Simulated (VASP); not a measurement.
Input of a VASP 6.6.1 run:

INCAR

```
SYSTEM = Si
PREC = Accurate
ENCUT = 400
EDIFF = 1E-6
ISMEAR = 0
SIGMA = 0.05
LREAL = .FALSE.
LASPH = .TRUE.
NELM = 120
ALGO = Normal
ISIF = 2
LWAVE = .FALSE.
LCHARG = .FALSE.
LDIPOL = .TRUE.
IDIPOL = 3
DIPOL = 0.5 0.5 0.286
NBANDS = 16
GGA_COMPAT = .FALSE.
NELMDL = -8
```

Contents of KPOINTS:

```
regular mesh
0
G
  9 9 1
  0 0 0
```

File POSCAR:

```
Si
1.0
    3.8197534856      0.0000000000      0.0000000000
   -1.9098767428      3.3080035547      0.0000000000
    0.0000000000      0.0000000000     20.8774703619
Si
4
Direct
    0.3333333333      0.6666666667      0.1915940931
    0.0000000000      0.0000000000      0.2289407592
    0.0000000000      0.0000000000      0.3465910495
    0.6666666667      0.3333333333      0.3773191975
```

Potentials or basis: VASP PAW LDA potentials, release 64 (Si).

The run is started by

```sh
$ cat potpaw_LDA.64/Si/POTCAR > POTCAR
$ mpirun -np 1 vasp_std > vasp.out
```

(1) What does it give for the largest force?

(2) What does it give for the band gap on the k mesh?

## Answers

(1) 0.625 eV/Å.

(2) 0.03 eV (least direct gap 0.05 eV).

Caveat: the smearing spreads over this small gap.

Time and hardware: the LDA single point behind this (4 atoms in its input) took 74 s (wall time) on one MPI rank of Intel Xeon 8481C. The host was shared with other jobs, which can slow a run.
